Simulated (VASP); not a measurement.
Here is a VASP 6.6.1 calculation.

Contents of INCAR:

```
SYSTEM = CeO2
PREC     = Accurate       ! precision mode
ENCUT    = 600            ! plane-wave cutoff, eV
EDIFF    = 1E-8           ! SCF threshold, eV
ISMEAR   = 0              ! smearing method
SIGMA    = 0.01           ! smearing width, eV
LREAL    = .FALSE.        ! projectors in reciprocal space
LASPH    = .TRUE.         ! aspherical terms in the spheres
NELM     = 200            ! most SCF steps
ALGO     = Normal         ! electronic algorithm
ISIF     = 2              ! what is computed and relaxed
LWAVE    = .FALSE.        ! write WAVECAR
LCHARG   = .FALSE.        ! write CHGCAR
GGA      = PE             ! functional
NBANDS   = 19             ! bands
IBRION   = 8              ! ionic algorithm
NSW      = 1              ! ionic steps
LEPSILON = .TRUE.         ! dielectric tensor by DFPT
GGA_COMPAT= .FALSE.      
LMAXMIX  = 6              ! l up to which the mixer works
```

Contents of KPOINTS:

```
Automatic mesh
0
G
  10 10 10
  0 0 0
```

The input POSCAR:

```
CeO2
1.0
    0.0000000000      2.7036500000      2.7036500000
    2.7036500000      0.0000000000      2.7036500000
    2.7036500000      2.7036500000      0.0000000000
Ce O
1 2
Direct
    0.0000000000      0.0000000000      0.0000000000
    0.2500000000      0.2500000000      0.2500000000
    0.7500000000      0.7500000000      0.7500000000
```

Potentials or basis: VASP PAW PBE potentials, release 64 (Ce, O).

The run is started by

```sh
$ cat potpaw_PBE.64/Ce/POTCAR potpaw_PBE.64/O/POTCAR > POTCAR
$ mpirun -np 1 vasp_std > vasp.out
```

Question: What does it give for the electronic dielectric tensor (diagonal)?

Answer: 7.81.

Question: What does it give for the Born charges (mean of the diagonal)?

Answer: Ce +5.75; O -2.88 e.

Question: What does it give for the highest phonon frequency at Γ, LO-TO splitting left out?

Answer: 437 cm⁻¹.

Phonon frequencies in cm⁻¹ (negative: imaginary):
| q point | frequencies |
| --- | --- |
| (0.000, 0.000, 0.000) | -9 -9 -9 287 287 287 437 437 437 |

Caveat: the cell stands under pressure or tension, which shifts response properties; spin-orbit coupling is left out, which moves the levels of the heavy elements; the run has no spin polarisation; semilocal functionals describe open f shells poorly, which spoils levels, moments and volumes. Spin polarisation is off, so any magnetic state and its effect on volume and gap are missing.

The PBE phonon run behind this took 18 min (wall time) on one MPI rank of Intel Xeon 6975P-C (Granite Rapids). The host was shared, so the time is rough.
